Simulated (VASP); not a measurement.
Wanted: the native input for a VASP 6.6.1 run.

| Property | Result |
| --- | --- |
| Task | single point |
| Functional | r2SCAN |
| Potentials or basis | VASP PAW PBE potentials, release 64 (Ir) |
| Cutoff | 550 eV |
| k mesh | 8 × 8 × 8 |
| Occupations | gaussian, width 0.1 eV |
| Spin | no spin polarisation |
| Dipole correction | no |
| Further INCAR settings | ALGO = Normal; EDIFF = 1e-06; NBANDS = 10 |

Crystal: Ir.

```
Ir
1.0
    -1.52549    1.52549    1.52549
     1.52549   -1.52549    1.52549
     1.52549    1.52549   -1.52549
Ir
1
Direct
  0.00000 0.00000 0.00000
```

This isn't the form of Ir at room conditions, which is fcc.

These files were run (other wordings do the same):

POSCAR

```
Ir
1.0
   -1.5254903019      1.5254903019      1.5254903019
    1.5254903019     -1.5254903019      1.5254903019
    1.5254903019      1.5254903019     -1.5254903019
Ir
1
Direct
    0.0000000000      0.0000000000      0.0000000000
```

INCAR.step1

```
ALGO     = Normal         # electronic algorithm
EDIFF    = 1E-5           # SCF threshold, eV
ENCUT    = 550            # plane-wave cutoff, eV
GGA      = PE             # functional
GGA_COMPAT= False        
ISMEAR   = 0              # smearing method
LASPH    = True           # aspherical terms in the spheres
LCHARG   = False          # write CHGCAR
LREAL    = False          # projectors in reciprocal space
LWAVE    = True           # write WAVECAR
NBANDS   = 10             # bands
NELM     = 120            # most SCF steps
PREC     = Accurate       # precision mode
SIGMA    = 0.1            # smearing width, eV
```

INCAR.step2

```
ALGO     = Normal         # electronic algorithm
EDIFF    = 1E-6           # SCF threshold, eV
ENCUT    = 550            # plane-wave cutoff, eV
GGA_COMPAT= False        
ISIF     = 2              # what is computed and relaxed
ISMEAR   = 0              # smearing method
ISTART   = 1            
LASPH    = True           # aspherical terms in the spheres
LCHARG   = False          # write CHGCAR
LMIXTAU  = True         
LREAL    = False          # projectors in reciprocal space
LWAVE    = False          # write WAVECAR
METAGGA  = R2SCAN         # meta-GGA
NBANDS   = 10             # bands
NELM     = 120            # most SCF steps
PREC     = Accurate       # precision mode
SIGMA    = 0.1            # smearing width, eV
```

KPOINTS

```
k-points
0
Gamma
  8 8 8
```

Potentials or basis: VASP PAW PBE potentials, release 64 (Ir).

The run is started by

```sh
$ cat potpaw_PBE.64/Ir/POTCAR > POTCAR
$ cp INCAR.step1 INCAR
$ mpirun -np 1 vasp_std > vasp.out
$ cp INCAR.step2 INCAR
$ mpirun -np 1 vasp_std > vasp.out
```

Results of the run:

* Pressure: 16.0 GPa
* Band gap on the k mesh: zero (an odd number of electrons rules out a gap without spin polarisation)

Caveat: the k points lie up to 0.36 Å⁻¹ apart, too coarse for converged energies and pressures of a metal; the PAW data sets were made with another functional, which shifts forces and pressure a little; spin-orbit coupling is left out, which moves the levels of the heavy elements.

It took 28 s on 1 thread of Intel Xeon 8481C (shared host), peak memory 0.13 GiB.
